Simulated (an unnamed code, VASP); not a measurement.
## AlP in VASP and in the unnamed code

```
CELL_PARAMETERS angstrom
3.91775 0.00000 0.00000
-1.95887 3.39287 0.00000
0.00000 0.00000 24.60000
ATOMIC_POSITIONS crystal
Al 0.33333 0.66667 0.33329
P 0.66667 0.33333 0.33338
```

Alike in both runs: task single point; functional HSE06; k mesh 6 × 6 × 1; no spin polarisation.

|  | VASP | unnamed code |
| --- | --- | --- |
| version | VASP 6.6.1 | unnamed code |
| potentials or method | VASP PAW PBE potentials, release 64 (Al, P) | plane waves, PAW |
| plane-wave cutoff (eV) | 400 | 420 |
| occupations | gaussian, width 0.01 eV | fixed |
| valence electrons in the cell | 8 | 8 |

```tsv
	VASP	unnamed code	unnamed code less VASP
gap on the k mesh at the Fermi level (eV)	3.22	3.22	0.000
```

The unnamed code's warnings: stress exchange threshold loose, stress scf threshold loose.

Cost of the runs:

|  | VASP | unnamed code |
| --- | --- | --- |
| wall time | not given | 53 s |
| run on | 1 core | 2 threads |
| processor | Intel Xeon Platinum 8259CL (Skylake/Cascade Lake) | AMD EPYC 7R13 (Zen 3) |
| GPUs | none | 1 NVIDIA H100 GPU |
| launch command | `mpirun -np 1 vasp_std > vasp.out` | not recorded |

Each time is that of a single run on a shared host, so it is rough. A time includes anything else that the run computed. The unnamed code was a development build.
